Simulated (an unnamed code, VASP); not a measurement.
## MgO: VASP beside the unnamed code

File POSCAR:

```
MgO
1.0
    0.0000000000      2.1021680206      2.1021680206
    2.1021680206      0.0000000000      2.1021680206
    2.1021680206      2.1021680206      0.0000000000
Mg O
1 1
Direct
    0.0000000000      0.0000000000      0.0000000000
    0.5000000000      0.5000000000      0.5000000000
```

The input INCAR.step1:

```
PREC     = Accurate       # precision mode
ENCUT    = 520            # plane-wave cutoff, eV
EDIFF    = 1E-5           # SCF threshold, eV
ISMEAR   = 0              # smearing method
SIGMA    = 0.01           # smearing width, eV
LREAL    = False          # projectors in reciprocal space
LASPH    = True           # aspherical terms in the spheres
NELM     = 60             # most SCF steps
ALGO     = Normal         # electronic algorithm
ISIF     = 2              # what is computed and relaxed
LWAVE    = True           # write WAVECAR
LCHARG   = False          # write CHGCAR
NBANDS   = 11             # bands
GGA      = PE             # functional
```

The input INCAR.step2:

```
PREC     = Accurate       # precision mode
ENCUT    = 520            # plane-wave cutoff, eV
EDIFF    = 1E-6           # SCF threshold, eV
ISMEAR   = 0              # smearing method
SIGMA    = 0.01           # smearing width, eV
LREAL    = False          # projectors in reciprocal space
LASPH    = True           # aspherical terms in the spheres
NELM     = 60             # most SCF steps
ALGO     = Normal         # electronic algorithm
ISIF     = 2              # what is computed and relaxed
LWAVE    = False          # write WAVECAR
LCHARG   = False          # write CHGCAR
GGA      = PE             # functional
LHFCALC  = True           # exact exchange
AEXX     = 0.25           # exact-exchange fraction
PRECFOCK = Normal       
NBANDS   = 11             # bands
ISTART   = 1
```

File KPOINTS:

```
Automatic mesh
0
Gamma
  8 8 8
```

Input for the unnamed code:

```yaml
crystal:
  lattice:
    - [0.0, 2.1021680206, 2.1021680206]
    - [2.1021680206, 0.0, 2.1021680206]
    - [2.1021680206, 2.1021680206, 0.0]
  atoms:
    - { symbol: Mg, position: [0.0, 0.0, 0.0] }
    - { symbol: O, position: [0.5, 0.5, 0.5] }
kpoints:
  mp_grid: { grid: [8, 8, 8] }
  band_path:
    path:
      - [0.0, 0.0, 0.0]
      - [0.5, 0.0, 0.5]
      - [0.625, 0.25, 0.625]
      - [0.375, 0.375, 0.75]
      - [0.5, 0.5, 0.5]
      - [0.5, 0.25, 0.75]
    npoints: 1
hamiltonian:
  xc: pbe0
scf:
  occupations: { method: fixed }
  n_extra_bands: 4
output:
  forces: true
  stress: true
  eigenvalues: true
  write_density: true
  write_potential: true
  elf: true
  volumetric_format: npy
```

Alike in both runs: task single point; functional PBE0; k mesh 8 × 8 × 8; no spin polarisation.

```csv
,VASP,unnamed code
version,VASP 6.6.1,unnamed code
potentials or method,"VASP PAW PBE potentials, release 64 (Mg, O)","plane waves, PAW"
plane-wave cutoff (eV),520,420
occupations,"gaussian, width 0.01 eV",fixed
valence electrons in the cell,8,16
```

VASP gave:

| Item | Value |
| --- | --- |
| gap on the k mesh at the Fermi level (eV) | 7.24 |
| pressure (GPa) | -0.6 |

Task: What did the unnamed code give for the same quantities?

Result: gap on the k mesh at the Fermi level (eV): 7.28; pressure (GPa): -0.3.

VASP's potentials hold 8 valence electrons a cell and the unnamed code's 16, so a difference there can come from the potentials and not from the codes. The unnamed code's warnings: stress exchange threshold loose, stress scf threshold loose.

How long it took:

|  | VASP | unnamed code |
| --- | --- | --- |
| wall time | not given | 18 s |
| run on | 1 core | 2 threads |
| processor | Intel Xeon Platinum 8259CL (Skylake/Cascade Lake) | Arm Neoverse V1 |
| launch command | `mpirun -np 1 vasp_std > vasp.out` | `dft run input.yaml --threads 2 --pin off --max-ram 2211MiB --backend cpu --events-out ev --progress --plain --runs-dir out` |

Each run was timed once on a shared host, so it is rough. A time includes anything else that the run computed. The unnamed code was a development build.
